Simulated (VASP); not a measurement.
# Mg3SeO (Pm-3m) in VASP: single point with PBE

Aim: the single point of Mg3SeO with PBE.

All numbers are computed with VASP 6.6.1; they aren't measurements. Logs are shortened: lines on timing, memory, paths and dates and some standing lists are left out, and cuts for length are marked.

## Step 1: The cell of the first run

It takes space group Pm-3m (No. 221, cubic). The conventional cell has a = 4.495 Å, b = 4.495 Å, c = 4.495 Å, α = 90.00°, β = 90.00°, γ = 90.00°. Within 3.0 Å of Mg (site symmetry 4/mmm) lie 2 O at 2.25 Å. Within 4.2 Å of Se (site symmetry m-3m) lie 12 Mg at 3.18 Å and 8 O at 3.89 Å. O (site symmetry m-3m) has 6 Mg at 2.25 Å within 3.0 Å.

The cell was generated, and may not be a known phase.

## Step 2: Single point, PBE, collinear spin, ferromagnetic start

Contents of INCAR:

```
SYSTEM = Mg3SeO
ALGO     = Normal         ! electronic algorithm
EDIFF    = 1E-6           ! SCF threshold, eV
ENCUT    = 600            ! plane-wave cutoff, eV
GGA      = PE             ! functional
GGA_COMPAT= .FALSE.      
ISIF     = 2              ! what is computed and relaxed
ISMEAR   = 0              ! smearing method
ISPIN    = 2              ! spin polarisation
LASPH    = .TRUE.         ! aspherical terms in the spheres
LCHARG   = .FALSE.        ! write CHGCAR
LORBIT   = 11             ! projections on sites
LREAL    = .FALSE.        ! projectors in reciprocal space
LWAVE    = .FALSE.        ! write WAVECAR
MAGMOM   = 0 0 0 0 1      ! initial moments
NBANDS   = 21             ! bands
NELM     = 200            ! most SCF steps
PREC     = Accurate       ! precision mode
SIGMA    = 0.1            ! smearing width, eV
```

Contents of KPOINTS:

```
k-points
0
G
  4 4 4
  0 0 0
```

Contents of POSCAR:

```
Mg3SeO
1.0
    4.4949898600      0.0000000000      0.0000000000
    0.0000000000      4.4949898600      0.0000000000
    0.0000000000      0.0000000000      4.4949898600
Mg Se O
3 1 1
Direct
    0.0000000000      0.5000000000      0.5000000000
    0.5000000000      0.0000000000      0.5000000000
    0.5000000000      0.5000000000      0.0000000000
    0.0000000000      0.0000000000      0.0000000000
    0.5000000000      0.5000000000      0.5000000000
```

Potentials or basis: VASP PAW PBE potentials, release 64 (Mg, Se, O).

Command:

```bash
cat potpaw_PBE.64/Mg/POTCAR potpaw_PBE.64/Se/POTCAR potpaw_PBE.64/O/POTCAR > POTCAR
mpirun -np 1 vasp_std > vasp.out
```

OUTCAR:

```text
SYSTEM = Mg3SeO
   EDIFF = 1E-6
   ENCUT = 600
   GGA = PE
   ISIF = 2
   ISMEAR = 0
   ISPIN = 2
   LASPH = .TRUE.
   LORBIT = 11
   LREAL = .FALSE.
   NELM = 200
   PREC = Accurate

 ion  position               nearest neighbor table
   1  0.000  0.500  0.500-   5 2.25   5 2.25   4 3.18   2 3.18   3 3.18   4 3.18   2 3.18   4 3.18
                             4 3.18   2 3.18   3 3.18   3 3.18   3 3.18   2 3.18
   2  0.500  0.000  0.500-   5 2.25   5 2.25   4 3.18   1 3.18   3 3.18   4 3.18   1 3.18   3 3.18
                             3 3.18   3 3.18   1 3.18   4 3.18   4 3.18   1 3.18
   3  0.500  0.500  0.000-   5 2.25   5 2.25   4 3.18   1 3.18   1 3.18   2 3.18   2 3.18   2 3.18
                             4 3.18   2 3.18   1 3.18   4 3.18   1 3.18   4 3.18
   4  0.000  0.000  0.000-   1 3.18   2 3.18   3 3.18   1 3.18   2 3.18   1 3.18   3 3.18   1 3.18
                             2 3.18   3 3.18   2 3.18   3 3.18
   5  0.500  0.500  0.500-   1 2.25   2 2.25   3 2.25   3 2.25   2 2.25   1 2.25

  LATTYP: Found a simple cubic cell.
 ALAT       =     4.4949898600

  Lattice vectors:

 A1 = (   4.4949898600,   0.0000000000,   0.0000000000)
 A2 = (   0.0000000000,   4.4949898600,   0.0000000000)
 A3 = (   0.0000000000,   0.0000000000,   4.4949898600)

Analysis of symmetry for initial positions (statically):
=====================================================================
 Subroutine PRICEL returns:
 Original cell was already a primitive cell.

 Routine SETGRP: Setting up the symmetry group for a
 simple cubic supercell.

 Subroutine GETGRP returns: Found 48 space group operations
 (whereof 48 operations were pure point group operations)
 out of a pool of 48 trial point group operations.

The static configuration has the point symmetry O_h .

Analysis of symmetry for dynamics (positions and initial velocities):
=====================================================================
 Subroutine PRICEL returns:
 Original cell was already a primitive cell.

 Routine SETGRP: Setting up the symmetry group for a
 simple cubic supercell.

 Subroutine GETGRP returns: Found 48 space group operations
 (whereof 48 operations were pure point group operations)
 out of a pool of 48 trial point group operations.

The dynamic configuration has the point symmetry O_h .

Analysis of structural, dynamic, and magnetic symmetry:
=====================================================================
 Subroutine PRICEL returns:
 Original cell was already a primitive cell.

 Routine SETGRP: Setting up the symmetry group for a
 simple cubic supercell.

 Subroutine GETGRP returns: Found 48 space group operations
 (whereof 48 operations were pure point group operations)
 out of a pool of 48 trial point group operations.

[... 127 lines left out ...]
 NGX is ok and might be reduce to    36

 number of electron      17.9999998 magnetization       0.1362371

 Free energy of the ion-electron system (eV)
  ---------------------------------------------------
  ext. energy  EPLUGINS =         0.00000000
  ---------------------------------------------------
  free energy    TOTEN  =       -18.13306988 eV

  energy without entropy =      -18.11035022  energy(sigma->0) =      -18.12171005

 E-fermi :   4.6567     XC(G=0):  -9.2982

 val. band max:        4.6567056015   @ k =   0.0000   0.0000   0.0000
 cond. band min:       4.8370358575   @ k =   0.2500   0.2500   0.2500
 fundamental gap:      0.1803302560
 Fermi energy:         4.6567102235

 spin component 1

 k-point     1 :       0.0000    0.0000    0.0000
  band No.  band energies     occupation
      1     -15.0081      1.00000
      2      -9.3873      1.00000
      3      -1.2759      1.00000
      4      -1.2759      1.00000
      5      -1.2759      1.00000
      6       1.2850      1.00000
[... 229 lines left out ...]
     20      15.2500      0.00000
     21      15.2502      0.00000
 Fermi energy:         4.6567102235

 spin component 2

 k-point     1 :       0.0000    0.0000    0.0000
  band No.  band energies     occupation
      1     -14.9924      1.00000
      2      -9.3777      1.00000
      3      -1.2548      1.00000
      4      -1.2548      1.00000
      5      -1.2548      1.00000
      6       1.2973      1.00000
[... 229 lines left out ...]
     20      15.3356      0.00000
     21      15.3432      0.00000

------------------------ aborting loop because EDIFF is reached ----------------------------------------

  FORCE on cell =-STRESS in cart. coord.  units (eV):
  Direction    XX          YY          ZZ          XY          YZ          ZX
  --------------------------------------------------------------------------------------
  -------------------------------------------------------------------------------------
  Total       -1.8401891     -1.8401891     -1.8401891      0.0000000     -0.0000000     -0.0000000
  in kB      -32.4628687    -32.4628687    -32.4628687      0.0000000     -0.0000000     -0.0000000
  external PRESSURE =     -32.4628687 kB  Pullay stress =       0.0000000 kB

 VOLUME and BASIS-vectors are now :
 -----------------------------------------------------------------------------
  energy-cutoff  :      600.00
  volume of cell :       90.82
      direct lattice vectors                 reciprocal lattice vectors
     4.494989860  0.000000000  0.000000000     0.222469912  0.000000000  0.000000000
     0.000000000  4.494989860  0.000000000     0.000000000  0.222469912  0.000000000
     0.000000000  0.000000000  4.494989860     0.000000000  0.000000000  0.222469912

 POSITION                                       TOTAL-FORCE (eV/Angst)
 -----------------------------------------------------------------------------------
      0.00000      2.24749      2.24749         0.000000      0.000000      0.000000
      2.24749      0.00000      2.24749         0.000000      0.000000      0.000000
      2.24749      2.24749      0.00000         0.000000      0.000000      0.000000
      0.00000      0.00000      0.00000         0.000000      0.000000      0.000000
      2.24749      2.24749      2.24749         0.000000      0.000000      0.000000
 -----------------------------------------------------------------------------------
    total drift:                                0.000000      0.000000      0.000000

  FREE ENERGIE OF THE ION-ELECTRON SYSTEM (eV)
  ---------------------------------------------------
  free  energy   TOTEN  =       -18.1330698787 eV

  energy  without entropy=      -18.1103502175  energy(sigma->0) =      -18.12171005

 total charge

# of ion       s       p       d       tot
------------------------------------------
    1        0.179   0.108   0.025   0.312
    2        0.179   0.108   0.025   0.312
    3        0.179   0.108   0.025   0.312
    4        1.513   2.212   0.029   3.755
    5        1.591   3.373   0.000   4.964
--------------------------------------------------
tot          3.641   5.910   0.105   9.655

 magnetization (x)

# of ion       s       p       d       tot
------------------------------------------
    1        0.005   0.003   0.000   0.008
    2        0.005   0.003   0.000   0.008
    3        0.005   0.003   0.000   0.008
    4        0.004  -0.002   0.002   0.004
    5        0.003   0.005   0.000   0.008
--------------------------------------------------
tot          0.020   0.011   0.003   0.035
```

stdout:

```text
POSCAR found type information on POSCAR MgSeO
 POSCAR found :  3 types and       5 ions
 scaLAPACK will be used
 LDA part: xc-table for (Slater+PW92), standard interpolation
 POSCAR, INCAR and KPOINTS ok, starting setup
 FFT: planning ... GRIDC
 FFT: planning ... GRID_SOFT
 FFT: planning ... GRID
 WAVECAR not read
 entering main loop
```

It took 52 s on 1 thread of Intel Xeon 8481C, shared host; peak memory 0.26 GiB.

Results:

```
Free energy                                           : -18.1331 eV
Pressure                                              : -3.2 GPa
Net moment                                            : 0.14 μB per cell
Valence electrons inside the program's atomic spheres : Mg 0.31; Se 3.75; O 4.96
```

Caveat: the cell stands under tension.
